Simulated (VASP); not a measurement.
Wanted: the native input for a VASP 6.6.1 run.

```yaml
Task: single point
Functional: PBE
Potentials_or_basis: VASP PAW PBE potentials, release 64 (Na_pv, Ge_d, Cl)
Cutoff: 500 eV
k_mesh: 4 × 4 × 4
Occupations: methfessel-paxton, width 0.001 eV
Spin: no spin polarisation
Dipole_correction: no
Further_INCAR_settings: ALGO = Normal; EDIFF = 1e-06; NBANDS = 29
```

The structure of NaGeCl3 lies in POSCAR:

```
NaGeCl3
1.0
    5.1908704685      0.0000000000      0.0000000000
    0.0000000000      5.1908704685      0.0000000000
    0.0000000000      0.0000000000      5.1908704685
Na Ge Cl
1 1 3
Direct
    0.0000000000      0.0000000000      0.0000000000
    0.5000000000      0.5000000000      0.5000000000
    0.5000000000      0.5000000000      0.0000000000
    0.5000000000      0.0000000000      0.5000000000
    0.0000000000      0.5000000000      0.5000000000
```

The input as run:

INCAR

```
SYSTEM = NaGeCl3
PREC = Accurate
ENCUT = 500
EDIFF = 1E-6
ISMEAR = 1
SIGMA = 0.001
LREAL = .FALSE.
LASPH = .TRUE.
NELM = 120
ALGO = Normal
ISIF = 2
LWAVE = .FALSE.
LCHARG = .FALSE.
GGA = PE
NBANDS = 29
GGA_COMPAT = .FALSE.
```

KPOINTS

```
Automatic mesh
0
G
  4 4 4
  0 0 0
```

Potentials or basis: VASP PAW PBE potentials, release 64 (Na_pv, Ge_d, Cl).

Launch:

```sh
$ cat potpaw_PBE.64/Na_pv/POTCAR potpaw_PBE.64/Ge_d/POTCAR potpaw_PBE.64/Cl/POTCAR > POTCAR
$ mpirun -np 1 vasp_std > vasp.out
```

It gave:

| Property | Result |
| --- | --- |
| Pressure | 0.7 GPa |
| Band gap on the k mesh | 0.66 eV |

Run time: 36 s on 1 thread of Intel(R) Xeon(R) Processor (Emerald Rapids) (shared host), peak memory 0.25 GiB.
